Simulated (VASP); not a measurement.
# Au in VASP: single point with PBE

Aim: the single point of Au with PBE.

Everything below comes from runs of VASP 6.6.1. Logs are shortened: lines on timing, memory, paths and dates and some standing lists are left out, and cuts for length are marked.

### 1 The cell of the first run

The cell holds a slab with vacuum, 1 atom: a = 3.806 Å, b = 3.806 Å, c = 28.009 Å, α = 90.00°, β = 90.00°, γ = 90.00°.

### 2 Single point, PBE, collinear spin

The input, INCAR:

```
SYSTEM = Au
PREC = Accurate ; ENCUT = 400
EDIFF = 1E-6 ; ISMEAR = 0
SIGMA = 0.05 ; LREAL = .FALSE.
LASPH = .TRUE. ; NELM = 200
ALGO = Normal ; ISIF = 2
LWAVE = .FALSE. ; LCHARG = .TRUE.
ISPIN = 2 ; MAGMOM = 1
LORBIT = 11 ; LMAXMIX = 4
LDIPOL = .TRUE. ; IDIPOL = 3
DIPOL = 0.5 0.5 0.683 ; GGA = PE
LELF = .TRUE. ; LVHAR = .TRUE.
LVACPOTAV = .TRUE. ; NBANDS = 16
GGA_COMPAT = .FALSE. ; NELMDL = -8
```

The input, KPOINTS:

```
Automatic mesh
0
G
  7 7 1
  0 0 0
```

The input, POSCAR:

```
Au
1.0
    3.8062047500      0.0000000000      0.0000000000
    0.0000000000      3.8062047500      0.0000000000
    0.0000000000      0.0000000000     28.0093068980
Au
1
Direct
    0.0000000000      0.5000000000      0.6834756072
```

Potentials or basis: VASP PAW PBE potentials, release 64 (Au).

Started as:

```sh
> cat potpaw_PBE.64/Au/POTCAR > POTCAR
> mpirun -np 1 vasp_std > vasp.out
```

OUTCAR:

```text
SYSTEM = Au
   PREC = Accurate
   ENCUT = 400
   EDIFF = 1E-6
   ISMEAR = 0
   LREAL = .FALSE.
   LASPH = .TRUE.
   NELM = 200
   ISIF = 2
   ISPIN = 2
   LORBIT = 11
   GGA = PE
   NELMDL = -8

 ion  position               nearest neighbor table
   1  0.000  0.500  0.683-

  LATTYP: Found a simple tetragonal cell.
 ALAT       =     3.8062047500
 C/A-ratio  =     7.3588544857

  Lattice vectors:

 A1 = (   3.8062047500,   0.0000000000,   0.0000000000)
 A2 = (   0.0000000000,   3.8062047500,   0.0000000000)
 A3 = (   0.0000000000,   0.0000000000,  28.0093068980)

Analysis of symmetry for initial positions (statically):
=====================================================================
 Subroutine PRICEL returns:
 Original cell was already a primitive cell.

 Routine SETGRP: Setting up the symmetry group for a
 simple tetragonal supercell.

 Subroutine GETGRP returns: Found 16 space group operations
 (whereof  4 operations were pure point group operations)
 out of a pool of 16 trial point group operations.

The static configuration has the point symmetry C_2v.
 The point group associated with its full space group is D_4h.

Analysis of symmetry for dynamics (positions and initial velocities):
=====================================================================
 Subroutine PRICEL returns:
 Original cell was already a primitive cell.

 Routine SETGRP: Setting up the symmetry group for a
 simple tetragonal supercell.

 Subroutine GETGRP returns: Found 16 space group operations
 (whereof  4 operations were pure point group operations)
 out of a pool of 16 trial point group operations.

The dynamic configuration has the point symmetry C_2v.
 The point group associated with its full space group is D_4h.

Analysis of structural, dynamic, and magnetic symmetry:
=====================================================================
 Subroutine PRICEL returns:
 Original cell was already a primitive cell.

 Routine SETGRP: Setting up the symmetry group for a
 simple tetragonal supercell.

 Subroutine GETGRP returns: Found 16 space group operations
 (whereof  4 operations were pure point group operations)
 out of a pool of 16 trial point group operations.

The overall configuration has the point symmetry C_2v.
 The point group associated with its full space group is D_4h.

 Subroutine INISYM returns: Found 16 space group operations
 (whereof  4 operations are pure point group operations),
 and found     1 'primitive' translations

----------------------------------------------------------------------------------------

                                     Primitive cell

  volume of cell :     405.7763

  direct lattice vectors                    reciprocal lattice vectors
     3.806204750  0.000000000  0.000000000     0.262728903  0.000000000  0.000000000
     0.000000000  3.806204750  0.000000000     0.000000000  0.262728903  0.000000000
     0.000000000  0.000000000 28.009306898     0.000000000  0.000000000  0.035702419

  length of vectors
     3.806204750  3.806204750 28.009306898     0.262728903  0.262728903  0.035702419

  position of ions in fractional coordinates (direct lattice)
     0.000000000  0.500000000  0.683475607

  ion indices of the primitive-cell ions
   primitive index   ion index
                 1           1

----------------------------------------------------------------------------------------

 KPOINTS: Automatic mesh

Automatic generation of k-mesh.
 Grid dimensions read from file:
 generate k-points for:    7    7    1

 Generating k-lattice:

  Cartesian coordinates                     Fractional coordinates (reciprocal lattice)
     0.037532700  0.000000000  0.000000000     0.142857143  0.000000000  0.000000000
     0.000000000  0.037532700  0.000000000     0.000000000  0.142857143  0.000000000
     0.000000000  0.000000000  0.035702419     0.000000000  0.000000000  1.000000000

  Length of vectors
     0.037532700  0.037532700  0.035702419

  Shift w.r.t. Gamma in fractional coordinates (k-lattice)
     0.000000000  0.000000000  0.000000000

 Subroutine IBZKPT returns following result:
 ===========================================

 Found     10 irreducible k-points:

 Following reciprocal coordinates:
            Coordinates               Weight
  0.000000  0.000000  0.000000      1.000000
  0.142857  0.000000  0.000000      4.000000
  0.285714  0.000000  0.000000      4.000000
  0.428571  0.000000  0.000000      4.000000
  0.142857  0.142857  0.000000      4.000000
  0.285714  0.142857  0.000000      8.000000
  0.428571  0.142857  0.000000      8.000000
  0.285714  0.285714  0.000000      4.000000
  0.428571  0.285714  0.000000      8.000000
  0.428571  0.428571  0.000000      4.000000
   k-points           NKPTS =     10   k-points in BZ     NKDIM =     10   number of bands    NBANDS=     16
   number of dos      NEDOS =    301   number of ions     NIONS =      1
   total plane-waves  NPLWV = 150528
   dimension x,y,z NGX =    28 NGY =   28 NGZ =  192
   dimension x,y,z NGXF=    56 NGYF=   56 NGZF=  384
   ions per type =               1
   NGX,Y,Z   is equivalent  to a cutoff of  12.23, 12.23, 11.40 a.u.
   NGXF,Y,Z  is equivalent  to a cutoff of  24.46, 24.46, 22.79 a.u.
 SYSTEM =  Au
   PREC   = accura    normal or accurate (medium, high low for compatibility)
   ISTART =      0    job   : 0-new  1-cont  2-samecut
   ICHARG =      2    charge: 1-file 2-atom 10-const
   ISPIN  =      2    spin polarized calculation?
   LNONCOLLINEAR =      F non collinear calculations
   LSORBIT =      F    spin-orbit coupling
   LASPH  =      T    aspherical Exc in radial PAW
   ENCUT  =  400.0 eV  29.40 Ry    5.42 a.u.   6.21  6.21 45.68*2*pi/ulx,y,z
   NELM   =    200;   NELMIN=  2; NELMDL= -8     # of ELM steps
   EDIFF  = 0.1E-05   stopping-criterion for ELM
   LREAL  =      F    real-space projection
   EDIFFG = 0.1E-04   stopping-criterion for IOM
   NSW    =      0    number of steps for IOM
   IBRION =     -1    ionic relax: 0-MD 1-quasi-New 2-CG
   NFREE  =      0    steps in history (QN), initial steepest desc. (CG)
   ISIF   =      2    stress and relaxation
   ISYM   =      2    0-nonsym 1-usesym 2-fastsym
   POTIM  = 0.5000    time-step for ionic-motion
   TEBEG  =    0.0;   TEEND  =   0.0 temperature during run
   PSTRESS=    0.0 pullay stress
   NELECT =      11.0000    total number of electrons
   NUPDOWN=      -1.0000    fix difference up-down
   EMIN   =  10.00;   EMAX   =-10.00  energy-range for DOS
   EFERMI =   0.00;   METHOD = LEGACY
   ISMEAR =     0;   SIGMA  =   0.05  broadening in eV -4-tet -1-fermi 0-gaus
   EFERMI_NEDOS =   21; number of points for ismear=-14 and -15
   IALGO  =     38    algorithm
   IMIX   =      4    mixing-type and parameters
     AMIX     =   0.40;   BMIX     =  1.00
     AMIX_MAG =   1.60;   BMIX_MAG =  1.00
  volume/ion in A,a.u.               =     405.78      2738.31
  Fermi-wavevector in a.u.,A,eV,Ry     =   0.491787  0.929342  3.290627  0.241854
  Thomas-Fermi vector in A             =   1.495348
   LORBIT       =     11    0 simple, 1 ext, 2 COOP (PROOUT), +10 PAW based schemes
   GGA     = PE    functional components
   LHFCALC =     F    Hartree Fock is set to
   AEXX    =    0.0000 exact exchange contribution
   IVDW    =     0    specifies the selected vdW correction
   LEPSILON=     F    determine dielectric tensor
   LRPA    =     F    only Hartree local field effects (RPA)
 spin polarized calculation
 Gauss-broadening in eV      SIGMA  =   0.05
  energy-cutoff  :      400.00
  volume of cell :      405.78
 maximum number of plane-waves:      7395
 NGX is ok and might be reduce to    28
   NGX = 13   NGY = 13   NGZ = 91

 dipolmoment           0.000000      0.000000     -0.000000 electrons x Angstroem

 number of electron      10.9999996 magnetization       0.0000020

 dipolmoment           0.000000      0.000000      0.000000 electrons x Angstroem

 Free energy of the ion-electron system (eV)
  ---------------------------------------------------
  ext. energy  EPLUGINS =         0.00000000
  ---------------------------------------------------
  free energy    TOTEN  =        -0.88717229 eV

  energy without entropy =       -0.88598404  energy(sigma->0) =       -0.88657817

 E-fermi :  -5.2827     XC(G=0):  -1.2045

 val. band max:       -5.3233272734   @ k =   0.2857   0.2857   0.0000
 cond. band min:      -5.0871710587   @ k =   0.4286   0.0000   0.0000
 fundamental gap:      0.2361562146
 Fermi energy:        -5.2826568921

 spin component 1

 k-point     1 :       0.0000    0.0000    0.0000
  band No.  band energies     occupation
      1      -7.3062      1.00000
      2      -7.2131      1.00000
      3      -6.5617      1.00000
      4      -6.5617      1.00000
      5      -6.5296      1.00000
      6      -6.4471      1.00000
[... 8 lines left out ...]
     15       4.3136      0.00000
     16       4.5169      0.00000
[... 153 lines left out ...]
 k-point    10 :       0.4286    0.4286    0.0000
  band No.  band energies     occupation
      1      -7.0410      1.00000
      2      -6.7862      1.00000
      3      -6.7819      1.00000
      4      -6.5475      1.00000
      5      -6.3979      1.00000
      6      -3.7541      0.00000
[... 8 lines left out ...]
     15       4.8878      0.00000
     16       5.3382      0.00000
 Fermi energy:        -5.2826568921

 spin component 2

 k-point     1 :       0.0000    0.0000    0.0000
  band No.  band energies     occupation
      1      -7.3062      1.00000
      2      -7.2131      1.00000
      3      -6.5617      1.00000
      4      -6.5617      1.00000
      5      -6.5296      1.00000
      6      -6.4471      1.00000
[... 8 lines left out ...]
     15       4.3252      0.00000
     16       4.5321      0.00000
[... 153 lines left out ...]
 k-point    10 :       0.4286    0.4286    0.0000
  band No.  band energies     occupation
      1      -7.0410      1.00000
      2      -6.7862      1.00000
      3      -6.7819      1.00000
      4      -6.5474      1.00000
      5      -6.3979      1.00000
      6      -3.7541      0.00000
[... 8 lines left out ...]
     15       4.8871      0.00000
     16       5.3478      0.00000

------------------------ aborting loop because EDIFF is reached ----------------------------------------

 vacuum level on the upper side and lower side of the slab       (xc-potential included)        -0.100        -0.095

  FORCE on cell =-STRESS in cart. coord.  units (eV):
  Direction    XX          YY          ZZ          XY          YZ          ZX
  --------------------------------------------------------------------------------------
  -------------------------------------------------------------------------------------
  Total       -2.1753322     -2.1753322     -0.0150628      0.0000000      0.0000000      0.0000000
  in kB       -8.5891366     -8.5891366     -0.0594744      0.0000000      0.0000000      0.0000000
  external PRESSURE =      -5.7459158 kB  Pullay stress =       0.0000000 kB

 VOLUME and BASIS-vectors are now :
 -----------------------------------------------------------------------------
  energy-cutoff  :      400.00
  volume of cell :      405.78
      direct lattice vectors                 reciprocal lattice vectors
     3.806204750  0.000000000  0.000000000     0.262728903  0.000000000  0.000000000
     0.000000000  3.806204750  0.000000000     0.000000000  0.262728903  0.000000000
     0.000000000  0.000000000 28.009306898     0.000000000  0.000000000  0.035702419

 POSITION                                       TOTAL-FORCE (eV/Angst)
 -----------------------------------------------------------------------------------
      0.00000      1.90310     19.14368        -0.000000      0.000000     -0.000000
 -----------------------------------------------------------------------------------
    total drift:                               -0.000000      0.000000     -0.000008

  FREE ENERGIE OF THE ION-ELECTRON SYSTEM (eV)
  ---------------------------------------------------
  free  energy   TOTEN  =        -0.8871722923 eV

  energy  without entropy=       -0.8859840432  energy(sigma->0) =       -0.88657817

 vacuum level on the upper side and lower side of the slab         0.597         0.597

 total charge

# of ion       s       p       d       tot
------------------------------------------
    1        0.448   0.013   8.962   9.424

 magnetization (x)

# of ion       s       p       d       tot
------------------------------------------
    1       -0.000  -0.000   0.000  -0.000
```

Wall time 3.9 min (1 thread of Intel Xeon Platinum 8488C (Sapphire Rapids), shared host); peak memory 0.51 GiB.

What came out:

- Free energy: -0.8872 eV
- Net moment: 0.00 μB per cell
- Valence electrons inside the program's atomic spheres: Au 9.42
- Work function of the upper face: 5.88 eV
- Work function of the lower face: 5.88 eV

Caveat: spin-orbit coupling is left out, which moves the levels of the heavy elements.
